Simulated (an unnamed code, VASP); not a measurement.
# Two plane-wave programs on Ge

```
Ge
1.0
     3.99761    0.00000    0.00000
    -1.99881    3.46204    0.00000
     0.00000    0.00000    6.59282
Ge
4
Direct
  0.33333 0.66667 0.00037
  0.66667 0.33333 0.50037
  0.33333 0.66667 0.37463
  0.66667 0.33333 0.87463
```

Alike in both runs: task single point; functional PBE; k mesh 12 × 12 × 4; occupations fermi-dirac, width 0.02 eV; no spin polarisation.

|  | VASP | unnamed code |
| --- | --- | --- |
| version | VASP 6.6.1 | unnamed code |
| potentials or method | VASP PAW PBE potentials, release 64 (Ge_d) | plane waves, PAW |
| plane-wave cutoff (eV) | 520 | 420 |
| valence electrons in the cell | 56 | 56 |

The unnamed code gave:

| Quantity | Value |
| --- | --- |
| pressure (GPa) | 3.0 |
| rms of the force components (eV/Å) | 0.006 |

Problem. Which values does VASP return?

Solution. Pressure (GPa): 2.9; rms of the force components (eV/Å): 0.005.

Atom by atom the forces differ by 0.000 eV/Å (rms over components).

Cost of the runs:

- unnamed code: 3.6 s of wall time on 4 threads of an Intel Xeon Platinum 8259CL (Skylake/Cascade Lake), started by `dft run input.yaml --threads 4 --pin off --max-ram 7372MiB --backend cpu --events-out ev --progress --plain --runs-dir out`.

Each run was timed once on a shared host, so it is rough. A time includes anything else that the run computed. The unnamed code was a development build.
